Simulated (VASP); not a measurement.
# Mo4W (Pm-3m) in VASP: notebook

Runs on Mo4W. Level: PBE. Tasks: single point.

Program: VASP 6.6.1. These are calculated values, not measurements. Logs are shortened: lines on timing, memory, paths and dates and some standing lists are left out, and cuts for length are marked.

## 1. The cell of the first run

The structure is cubic, space group Pm-3m (No. 221). Conventional cell: a = 4.493 Å, b = 4.493 Å, c = 4.493 Å, α = 90.00°, β = 90.00°, γ = 90.00°. Within 4.2 Å of Mo (site symmetry m-3m) lie 12 Mo at 3.18 Å and 8 W at 3.89 Å. Mo (site symmetry 4/mmm) has 2 W at 2.25 Å within 3.0 Å. W (site symmetry m-3m) has 6 Mo at 2.25 Å within 3.0 Å.

The cell was generated, and may not be a known phase.

## 2. Single point, PBE

Input file INCAR:

```
  PREC = Accurate
  ENCUT = 500
  EDIFF = 1E-6
  ISMEAR = 0
  SIGMA = 0.1
  LREAL = False
  LASPH = True
  NELM = 120
  ALGO = Normal
  ISIF = 2
  LWAVE = False
  LCHARG = True
  GGA = PE
  LELF = True
  LVHAR = True
  NBANDS = 43
  GGA_COMPAT = False
```

Input file KPOINTS:

```
Automatic mesh
0
Gamma
  4 4 4
```

Input file POSCAR:

```
Mo4W
1.0
    4.4931033200      0.0000000000      0.0000000000
    0.0000000000      4.4931033200      0.0000000000
    0.0000000000      0.0000000000      4.4931033200
Mo W
4 1
Direct
    0.0000000000      0.0000000000      0.0000000000
    0.5000000000      0.5000000000      0.0000000000
    0.5000000000      0.0000000000      0.5000000000
    0.0000000000      0.5000000000      0.5000000000
    0.5000000000      0.5000000000      0.5000000000
```

Potentials or basis: VASP PAW PBE potentials, release 64 (Mo_sv, W_sv).

Run with:

```sh
$ cat potpaw_PBE.64/Mo_sv/POTCAR potpaw_PBE.64/W_sv/POTCAR > POTCAR
$ mpirun -np 1 vasp_std > vasp.out
```

OUTCAR:

```text
PREC = Accurate
   ENCUT = 500
   EDIFF = 1E-6
   ISMEAR = 0
   LREAL = False
   LASPH = True
   NELM = 120
   ISIF = 2
   GGA = PE

 ion  position               nearest neighbor table
   1  0.000  0.000  0.000-   2 3.18   3 3.18   4 3.18   3 3.18   4 3.18   2 3.18   4 3.18   4 3.18
                             2 3.18   3 3.18   3 3.18   2 3.18
   2  0.500  0.500  0.000-   5 2.25   5 2.25   4 3.18   1 3.18   3 3.18   4 3.18   3 3.18   1 3.18
                             3 3.18   3 3.18   1 3.18   4 3.18   4 3.18   1 3.18
   3  0.500  0.000  0.500-   5 2.25   5 2.25   4 3.18   1 3.18   1 3.18   2 3.18   2 3.18   4 3.18
                             2 3.18   2 3.18   1 3.18   4 3.18   1 3.18   4 3.18
   4  0.000  0.500  0.500-   5 2.25   5 2.25   3 3.18   1 3.18   1 3.18   2 3.18   1 3.18   3 3.18
                             1 3.18   2 3.18   3 3.18   2 3.18   2 3.18   3 3.18
   5  0.500  0.500  0.500-   2 2.25   3 2.25   4 2.25   2 2.25   3 2.25   4 2.25

  LATTYP: Found a simple cubic cell.
 ALAT       =     4.4931033200

  Lattice vectors:

 A1 = (   4.4931033200,   0.0000000000,   0.0000000000)
 A2 = (   0.0000000000,   4.4931033200,   0.0000000000)
 A3 = (   0.0000000000,   0.0000000000,   4.4931033200)

Analysis of symmetry for initial positions (statically):
=====================================================================
 Subroutine PRICEL returns:
 Original cell was already a primitive cell.

 Routine SETGRP: Setting up the symmetry group for a
 simple cubic supercell.

 Subroutine GETGRP returns: Found 48 space group operations
 (whereof 48 operations were pure point group operations)
 out of a pool of 48 trial point group operations.

The static configuration has the point symmetry O_h .

Analysis of symmetry for dynamics (positions and initial velocities):
=====================================================================
 Subroutine PRICEL returns:
 Original cell was already a primitive cell.

 Routine SETGRP: Setting up the symmetry group for a
 simple cubic supercell.

 Subroutine GETGRP returns: Found 48 space group operations
 (whereof 48 operations were pure point group operations)
 out of a pool of 48 trial point group operations.

The dynamic configuration has the point symmetry O_h .

 Subroutine INISYM returns: Found 48 space group operations
 (whereof 48 operations are pure point group operations),
 and found     1 'primitive' translations

----------------------------------------------------------------------------------------

                                     Primitive cell

  volume of cell :      90.7067

  direct lattice vectors                    reciprocal lattice vectors
[... 83 lines left out ...]
   NFREE  =      0    steps in history (QN), initial steepest desc. (CG)
   ISIF   =      2    stress and relaxation
   ISYM   =      2    0-nonsym 1-usesym 2-fastsym
   POTIM  = 0.5000    time-step for ionic-motion
   TEBEG  =    0.0;   TEEND  =   0.0 temperature during run
   PSTRESS=    0.0 pullay stress
   NELECT =      70.0000    total number of electrons
   NUPDOWN=      -1.0000    fix difference up-down
   EMIN   =  10.00;   EMAX   =-10.00  energy-range for DOS
   EFERMI =   0.00;   METHOD = LEGACY
   ISMEAR =     0;   SIGMA  =   0.10  broadening in eV -4-tet -1-fermi 0-gaus
   EFERMI_NEDOS =   21; number of points for ismear=-14 and -15
   IALGO  =     38    algorithm
   IMIX   =      4    mixing-type and parameters
     AMIX     =   0.40;   BMIX     =  1.00
     AMIX_MAG =   1.60;   BMIX_MAG =  1.00
  volume/ion in A,a.u.               =      18.14       122.42
  Fermi-wavevector in a.u.,A,eV,Ry     =   1.501624  2.837657 30.679418  2.254874
  Thomas-Fermi vector in A             =   2.612970
   LORBIT       =      0    0 simple, 1 ext, 2 COOP (PROOUT), +10 PAW based schemes
   GGA     = PE    functional components
   LHFCALC =     F    Hartree Fock is set to
   AEXX    =    0.0000 exact exchange contribution
   IVDW    =     0    specifies the selected vdW correction
   LEPSILON=     F    determine dielectric tensor
   LRPA    =     F    only Hartree local field effects (RPA)
 non-spin polarized calculation
 Gauss-broadening in eV      SIGMA  =   0.10
  energy-cutoff  :      500.00
  volume of cell :       90.71
 maximum number of plane-waves:      2325
 NGX is ok and might be reduce to    36

 number of electron      70.0000008 magnetization

 Free energy of the ion-electron system (eV)
  ---------------------------------------------------
  ext. energy  EPLUGINS =         0.00000000
  ---------------------------------------------------
  free energy    TOTEN  =       -45.56723967 eV

  energy without entropy =      -45.52266440  energy(sigma->0) =      -45.54495204

 E-fermi :   9.9637     XC(G=0): -12.3885

 val. band max:        9.9485166624   @ k =   0.5000   0.2500   0.0000
 cond. band min:       9.9637437513   @ k =   0.2500   0.2500   0.2500
 fundamental gap:      0.0152270889
 Fermi energy:         9.9636708868

 k-point     1 :       0.0000    0.0000    0.0000
  band No.  band energies     occupation
      1     -64.1817      2.00000
      2     -51.2005      2.00000
      3     -50.9273      2.00000
      4     -50.9170      2.00000
      5     -50.9170      2.00000
      6     -29.8088      2.00000
[... 449 lines left out ...]
     42      11.8591      0.00000
     43      11.8591      0.00000

------------------------ aborting loop because EDIFF is reached ----------------------------------------

  FORCE on cell =-STRESS in cart. coord.  units (eV):
  Direction    XX          YY          ZZ          XY          YZ          ZX
  --------------------------------------------------------------------------------------
  -------------------------------------------------------------------------------------
  Total       12.2567488     12.2567488     12.2567488      0.0000000      0.0000000     -0.0000000
  in kB      216.4943927    216.4943927    216.4943927      0.0000000      0.0000000     -0.0000000
  external PRESSURE =     216.4943927 kB  Pullay stress =       0.0000000 kB

 VOLUME and BASIS-vectors are now :
 -----------------------------------------------------------------------------
  energy-cutoff  :      500.00
  volume of cell :       90.71
      direct lattice vectors                 reciprocal lattice vectors
     4.493103320  0.000000000  0.000000000     0.222563322  0.000000000  0.000000000
     0.000000000  4.493103320  0.000000000     0.000000000  0.222563322  0.000000000
     0.000000000  0.000000000  4.493103320     0.000000000  0.000000000  0.222563322

 POSITION                                       TOTAL-FORCE (eV/Angst)
 -----------------------------------------------------------------------------------
      0.00000      0.00000      0.00000         0.000000      0.000000      0.000000
      2.24655      2.24655      0.00000         0.000000      0.000000      0.000000
      2.24655      0.00000      2.24655         0.000000      0.000000      0.000000
      0.00000      2.24655      2.24655         0.000000      0.000000      0.000000
      2.24655      2.24655      2.24655         0.000000      0.000000      0.000000
 -----------------------------------------------------------------------------------
    total drift:                                0.000000      0.000000      0.000000

  FREE ENERGIE OF THE ION-ELECTRON SYSTEM (eV)
  ---------------------------------------------------
  free  energy   TOTEN  =       -45.5672396739 eV

  energy  without entropy=      -45.5226644046  energy(sigma->0) =      -45.54495204
```

stdout:

```text
POSCAR found type information on POSCAR MoW
 POSCAR found :  2 types and       5 ions
 scaLAPACK will be used
 LDA part: xc-table for (Slater+PW92), standard interpolation
 POSCAR, INCAR and KPOINTS ok, starting setup
 FFT: planning ... GRIDC
 FFT: planning ... GRID_SOFT
 FFT: planning ... GRID
 WAVECAR not read
 entering main loop
```

Run time: 44 s. Hardware: 1 thread of Intel Xeon (Emerald Rapids), shared host; peak memory 0.21 GiB.

What came out:

```yaml
Free_energy: -45.5672 eV
Pressure: 21.6 GPa
Band_gap_on_the_k_mesh: zero (bands 35 and 36 overlap by 2.33 eV)
```

Levels at points of the mesh, in eV from the Fermi level:
| k point | band 31 | band 32 | band 33 | band 34 | band 35 | band 36 | band 37 | band 38 | band 39 | band 40 |
| --- | --- | --- | --- | --- | --- | --- | --- | --- | --- | --- |
| (0.00, 0.00, 0.00) | -1.45 | -1.45 | 1.50 | 1.50 | 1.94 | 1.94 | 1.94 | 1.94 | 1.94 | 1.94 |
| (0.50, 0.00, 0.00) | -1.98 | -1.32 | -0.20 | -0.04 | -0.04 | 0.16 | 0.16 | 0.55 | 0.71 | 1.53 |
| (0.50, 0.50, 0.00) | -1.45 | -1.26 | -0.57 | -0.16 | -0.07 | -0.07 | 0.08 | 0.08 | 0.12 | 0.18 |
| (0.50, 0.50, 0.50) | -0.70 | -0.70 | -0.67 | -0.67 | -0.67 | -0.11 | 0.32 | 0.32 | 1.54 | 1.54 |

Caveat: the cell stands under pressure; spin-orbit coupling is left out, which moves the levels of the heavy elements.

## 3. Single point, PBE, collinear spin

This run uses another cell than the first one, of 20.27 Å³/atom.

Input file INCAR:

```
PREC = Accurate
ENCUT = 500
EDIFF = 1E-6
ISMEAR = 0
SIGMA = 0.1
LREAL = False
LASPH = True
NELM = 200
ALGO = Normal
ISIF = 2
LWAVE = False
LCHARG = True
ISPIN = 2
MAGMOM = 1 1 1 1 0
LORBIT = 11
LMAXMIX = 4
GGA = PE
LELF = True
LVHAR = True
NBANDS = 47
GGA_COMPAT = False
```

Input file KPOINTS:

```
regular mesh
0
Gamma
  4 4 4
```

Changes to POSCAR since step 2:

```diff
@@ -2,5 +2,5 @@
 1.0
-    4.4931033200      0.0000000000      0.0000000000
-    0.0000000000      4.4931033200      0.0000000000
-    0.0000000000      0.0000000000      4.4931033200
+    4.6625273880      0.0000000000      0.0000000000
+    0.0000000000      4.6625273880      0.0000000000
+    0.0000000000      0.0000000000      4.6625273880
 Mo W
```

Potentials or basis: VASP PAW PBE potentials, release 64 (Mo_sv, W_sv).

Run with:

```sh
$ cat potpaw_PBE.64/Mo_sv/POTCAR potpaw_PBE.64/W_sv/POTCAR > POTCAR
$ mpirun -np 1 vasp_std > vasp.out
```

It took 1.9 min on 1 thread of Intel Xeon (Emerald Rapids), shared host; peak memory 0.27 GiB.

The run converged. Its results:

```yaml
Free_energy: -46.2653 eV
Pressure: 1.1 GPa
Band_gap_on_the_k_mesh: zero (filled and empty bands overlap)
Net_moment: 0.01 μB per cell
Valence_electrons_inside_the_program's_atomic_spheres: Mo 11.87, 12.50 (each value once); W 12.86
```

Levels at points of the mesh, in eV from the Fermi level:
Spin up:
| k point | band 32 | band 33 | band 34 | band 35 | band 36 | band 37 | band 38 | band 39 |
| --- | --- | --- | --- | --- | --- | --- | --- | --- |
| (0.00, 0.00, 0.00) | -1.22 | 1.25 | 1.25 | 1.73 | 1.73 | 1.73 | 1.76 | 1.76 |
| (0.50, 0.00, 0.00) | -1.22 | -0.32 | 0.02 | 0.02 | 0.16 | 0.16 | 0.37 | 0.67 |
| (0.50, 0.50, 0.00) | -1.06 | -0.51 | -0.06 | -0.06 | -0.02 | -0.02 | 0.02 | 0.13 |
| (0.50, 0.50, 0.50) | -0.68 | -0.68 | -0.66 | -0.60 | -0.60 | 0.22 | 0.22 | 1.32 |
Spin down:
| k point | band 31 | band 32 | band 33 | band 34 | band 35 | band 36 | band 37 | band 38 | band 39 | band 40 |
| --- | --- | --- | --- | --- | --- | --- | --- | --- | --- | --- |
| (0.00, 0.00, 0.00) | -1.21 | -1.21 | 1.25 | 1.25 | 1.73 | 1.73 | 1.73 | 1.76 | 1.76 | 1.76 |
| (0.50, 0.00, 0.00) | -1.66 | -1.22 | -0.32 | 0.02 | 0.02 | 0.16 | 0.16 | 0.37 | 0.67 | 1.29 |
| (0.50, 0.50, 0.00) | -1.18 | -1.06 | -0.51 | -0.06 | -0.06 | -0.02 | -0.02 | 0.02 | 0.13 | 0.32 |
| (0.50, 0.50, 0.50) | -0.68 | -0.68 | -0.68 | -0.66 | -0.60 | -0.60 | 0.22 | 0.22 | 1.32 | 1.32 |

Caveat: spin-orbit coupling is left out, which moves the levels of the heavy elements.

The gap in the log of VASP goes by the Fermi energy; the results here count the filled bands.